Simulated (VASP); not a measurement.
# AcP (R-3m) in VASP: a series of runs, part 2 of 2

VASP 6.6.1.

### Step 4. Single point, LDA

Input file INCAR:

```
SYSTEM = AcP
ALGO = Fast ; EDIFF = 1E-6
ENCUT = 520 ; GGA = CA
ISIF = 2 ; ISMEAR = 0
LASPH = .True. ; LCHARG = .False.
LREAL = .False. ; LWAVE = .False.
NBANDS = 15 ; NELM = 80
PREC = Accurate ; SIGMA = 0.05
```

Input file KPOINTS:

```
k-points
0
Gamma
  8 8 8
  0 0 0
```

Input file POSCAR:

```
AcP
1.0
    2.1874328776      1.2629149608      3.5678456204
   -2.1874328776      1.2629149608      3.5678456204
    0.0000000000     -2.5258299214      3.5678456205
Ac P
1 1
Direct
    0.5000000000      0.5000000000      0.5000000000
    0.0000000000      0.0000000000      0.0000000000
```

Potentials or basis: VASP PAW LDA potentials, release 64 (Ac, P).

Command:

```console
$ cat potpaw_LDA.64/Ac/POTCAR potpaw_LDA.64/P/POTCAR > POTCAR
$ mpirun -np 1 vasp_std > vasp.out
```

OUTCAR:

```text
SYSTEM = AcP
   EDIFF = 1E-6
   ENCUT = 520
   GGA = CA
   ISIF = 2
   ISMEAR = 0
   LASPH = .True.
   LREAL = .False.
   NELM = 80
   PREC = Accurate

 ion  position               nearest neighbor table
   1  0.500  0.500  0.500-   2 3.09   2 3.09   2 3.09   2 3.09   2 3.09   2 3.09
   2  0.000  0.000  0.000-   1 3.09   1 3.09   1 3.09   1 3.09   1 3.09   1 3.09

  LATTYP: Found a trigonal (rhomboedric) cell.
 ALAT       =     4.3714230135
 COS(alpha) =     0.4992121336

  Lattice vectors:

 A1 = (   2.1874328776,   1.2629149608,   3.5678456204)
 A2 = (  -2.1874328776,   1.2629149608,   3.5678456204)
 A3 = (   0.0000000000,  -2.5258299214,   3.5678456205)

Analysis of symmetry for initial positions (statically):
=====================================================================
 Subroutine PRICEL returns:
 Original cell was already a primitive cell.

 Routine SETGRP: Setting up the symmetry group for a
 trigonal (rhombohedral) supercell.

 Subroutine GETGRP returns: Found 12 space group operations
 (whereof 12 operations were pure point group operations)
 out of a pool of 12 trial point group operations.

The static configuration has the point symmetry D_3d.

Analysis of symmetry for dynamics (positions and initial velocities):
=====================================================================
 Subroutine PRICEL returns:
 Original cell was already a primitive cell.

 Routine SETGRP: Setting up the symmetry group for a
 trigonal (rhombohedral) supercell.

 Subroutine GETGRP returns: Found 12 space group operations
 (whereof 12 operations were pure point group operations)
 out of a pool of 12 trial point group operations.

The dynamic configuration has the point symmetry D_3d.

 Subroutine INISYM returns: Found 12 space group operations
 (whereof 12 operations are pure point group operations),
 and found     1 'primitive' translations

[... 123 lines left out ...]
   LEPSILON=     F    determine dielectric tensor
   LRPA    =     F    only Hartree local field effects (RPA)
 non-spin polarized calculation
 RMM-DIIS sequential band-by-band and
 Gauss-broadening in eV      SIGMA  =   0.05
  energy-cutoff  :      520.00
  volume of cell :       59.14
 maximum number of plane-waves:      1639
 NGX is ok and might be reduce to    36
   NGX = 17   NGY = 17   NGZ = 17

 number of electron      16.0000000 magnetization

 Free energy of the ion-electron system (eV)
  ---------------------------------------------------
  ext. energy  EPLUGINS =         0.00000000
  ---------------------------------------------------
  free energy    TOTEN  =       -13.59430991 eV

  energy without entropy =      -13.59389221  energy(sigma->0) =      -13.59410106

 E-fermi :   5.4272     XC(G=0):  -9.9894

 val. band max:        5.3967455399   @ k =   0.5000   0.5000   0.0000
 cond. band min:       5.4422356642   @ k =   0.0000   0.0000   0.0000
 fundamental gap:      0.0454901243
 Fermi energy:         5.4272439202

 k-point     1 :       0.0000    0.0000    0.0000
  band No.  band energies     occupation
      1     -28.5718      2.00000
      2      -8.2152      2.00000
      3      -8.2152      2.00000
      4      -8.2141      2.00000
      5      -3.7925      2.00000
      6       5.4422      0.67154
      7       5.4422      0.67154
      8       5.4462      0.59140
      9       7.3356      0.00000
     10       7.3356      0.00000
     11       7.3473      0.00000
     12       8.4890      0.00000
     13       8.4890      0.00000
     14       8.5105      0.00000
[... 401 lines left out ...]
      2      -8.8602      2.00000
      3      -8.3621      2.00000
      4      -8.2452      2.00000
      5      -2.6283      2.00000
      6       3.0065      2.00000
      7       4.0342      2.00000
      8       4.6029      2.00000
      9       7.7246      0.00000
     10       8.2810      0.00000
     11       9.4893      0.00000
     12       9.6894      0.00000
     13      11.2415      0.00000
     14      11.2878      0.00000
     15      11.5915      0.00000

 [... further k-points ...]

------------------------ aborting loop because EDIFF is reached ----------------------------------------

  FORCE on cell =-STRESS in cart. coord.  units (eV):
  Direction    XX          YY          ZZ          XY          YZ          ZX
  --------------------------------------------------------------------------------------
  -------------------------------------------------------------------------------------
  Total        0.0096528      0.0096528      0.0352258      0.0000000      0.0000000      0.0000000
  in kB        0.2615154      0.2615154      0.9543460      0.0000000      0.0000000      0.0000000
  external PRESSURE =       0.4924590 kB  Pullay stress =       0.0000000 kB

 VOLUME and BASIS-vectors are now :
 -----------------------------------------------------------------------------
  energy-cutoff  :      520.00
  volume of cell :       59.14
      direct lattice vectors                 reciprocal lattice vectors
     2.187432878  1.262914961  3.567845620     0.228578442  0.131969825  0.093427062
    -2.187432878  1.262914961  3.567845620    -0.228578442  0.131969825  0.093427062
     0.000000000 -2.525829921  3.567845620     0.000000000 -0.263939650  0.093427062

 POSITION                                       TOTAL-FORCE (eV/Angst)
 -----------------------------------------------------------------------------------
      0.00000      0.00000      5.35177         0.000000      0.000000     -0.000000
      0.00000      0.00000      0.00000        -0.000000     -0.000000      0.000000
 -----------------------------------------------------------------------------------
    total drift:                                0.000000     -0.000000      0.000000

  FREE ENERGIE OF THE ION-ELECTRON SYSTEM (eV)
  ---------------------------------------------------
  free  energy   TOTEN  =       -13.5943099118 eV

  energy  without entropy=      -13.5938922139  energy(sigma->0) =      -13.59410106
```

Wall time 57 s (1 thread of Intel Xeon Platinum 8559C (Emerald Rapids), shared host); peak memory 0.23 GiB.

What came out:

| Quantity | Value |
| --- | --- |
| Free energy | -13.5943 eV |
| Pressure | 0.0 GPa |
| Band gap on the k mesh | zero (bands 8 and 9 overlap by 0.05 eV) |

Caveat: spin-orbit coupling is left out, which moves the levels of the heavy elements.

The gap in the log of VASP goes by the Fermi energy; the results here count the filled bands.